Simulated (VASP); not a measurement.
# SiO2: single point with LDA

The system is SiO2.

```xyz
12
Lattice="-2.7096 4.7469 4.4811 2.7096 -4.7469 4.4811 2.4691 4.6153 -4.4811" Properties=species:S:1:pos:R:3 pbc="T T T"
Si   -0.1192    0.7566    7.5593
Si   -0.2394    5.4377    1.4028
Si    2.5883    3.8587   -3.0782
Si    2.7085   -0.8224    3.0782
O     2.6495   -2.4063    3.3417
O    -0.1804    7.0216    1.1394
O     0.9563    4.9845    2.3784
O     1.3925    4.3119   -2.1026
O     1.5128   -0.3692    2.1026
O    -1.6330    5.0503    2.1026
O     0.0000    0.0000    0.0000
O    -0.1203    4.6811    0.0000
```

- Program: VASP 6.6.1
- Task: single point
- Functional: LDA
- Potentials or basis: VASP PAW LDA potentials, release 64 (Si, O)
- Cutoff: 520 eV
- k mesh: 6 × 6 × 6
- Occupations: gaussian, width 0.02 eV
- Spin: no spin polarisation

The pressure is -0.2 GPa. The largest force is 0.051 eV/Å and the band gap on the k mesh is 5.45 eV.

Forces on the atoms (eV/Å):
```
Si  -0.003 -0.040  0.031
Si  -0.003 -0.040 -0.031
Si   0.003  0.040 -0.031
Si   0.003  0.040  0.031
O    0.000  0.000  0.001
O    0.000  0.000 -0.001
O   -0.009 -0.013  0.004
O    0.009  0.013  0.004
O    0.009  0.013 -0.004
O   -0.009 -0.013 -0.004
O    0.000  0.000  0.000
O    0.000  0.000  0.000
```

Stress tensor (GPa, compression positive):
```
 0.35  0.21  0.00
 0.21  0.00  0.00
 0.00  0.00 -1.05
```

Levels at points of the mesh, in eV from the valence-band top:
```
           k point  band 28  band 29  band 30  band 31  band 32  band 33  band 34  band 35  band 36  band 37
(0.00, 0.00, 0.00)    -1.27    -0.91    -0.70    -0.41     0.00     5.45     8.42     8.68     9.02     9.05
(0.50, 0.00, 0.00)    -1.11    -0.55    -0.51    -0.30    -0.15     6.46     6.95     8.57     9.03     9.06
(0.00, 0.50, 0.00)    -1.30    -0.86    -0.83    -0.74    -0.18     7.65     7.81     8.38     8.51     9.17
(0.50, 0.50, 0.00)    -1.46    -0.94    -0.94    -0.34    -0.34     7.63     7.63     8.81     8.81     9.10
(0.00, 0.00, 0.50)    -1.37    -0.97    -0.97    -0.43    -0.43     7.77     7.77     8.83     8.83     9.13
(0.50, 0.50, 0.50)    -1.33    -0.57    -0.22    -0.21    -0.02     7.45     7.49     7.73     7.88     8.59
```

Run time: 33 min on 1 thread of Intel Xeon 8259CL (shared host), peak memory 0.6 GiB.

A k mesh can miss the band edges.
